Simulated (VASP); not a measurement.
Here is a VASP 6.6.1 calculation.

File INCAR:

```
SYSTEM = ZnSe
PREC = Accurate ; ENCUT = 400
EDIFF = 1E-6 ; ISMEAR = 0
SIGMA = 0.02 ; LREAL = .FALSE.
LASPH = .TRUE. ; NELM = 120
ALGO = Normal ; ISIF = 2
LWAVE = .FALSE. ; LCHARG = .FALSE.
LDIPOL = .TRUE. ; IDIPOL = 3
DIPOL = 0.5 0.5 0.500 ; GGA = PE
IVDW = 12 ; NBANDS = 16
GGA_COMPAT = .FALSE. ; NELMDL = -8
```

KPOINTS

```
regular mesh
0
G
  9 9 1
  0 0 0
```

File POSCAR:

```
ZnSe
1.0
    3.9835996935      0.0000000000      0.0000000000
   -1.9917998468      3.4498985331      0.0000000000
    0.0000000000      0.0000000000     28.0000000000
Zn Se
1 1
Direct
    0.3333333333      0.6666666667      0.5071061573
    0.6666666667      0.3333333333      0.4928938427
```

Potentials or basis: VASP PAW PBE potentials, release 64 (Zn, Se).

Run with:

```sh
$ cat potpaw_PBE.64/Zn/POTCAR potpaw_PBE.64/Se/POTCAR > POTCAR
$ mpirun -np 1 vasp_std > vasp.out
```

(1) What does it give for the dispersion energy per atom?

(2) What does it give for the band gap on the k mesh?

(3) What does it give for the largest force?

## Answers

(1) -0.142 eV.

(2) 2.09 eV.

(3) 0.019 eV/Å.

Caveat: the cell differs from its parent crystal (biaxial strain -0.020, then relaxed in part).

The PBE+D3(BJ) single point behind this (2 atoms in its input) took 2.1 min of wall time on one MPI rank of Intel Xeon 8259CL. The host was shared, so the time is rough.
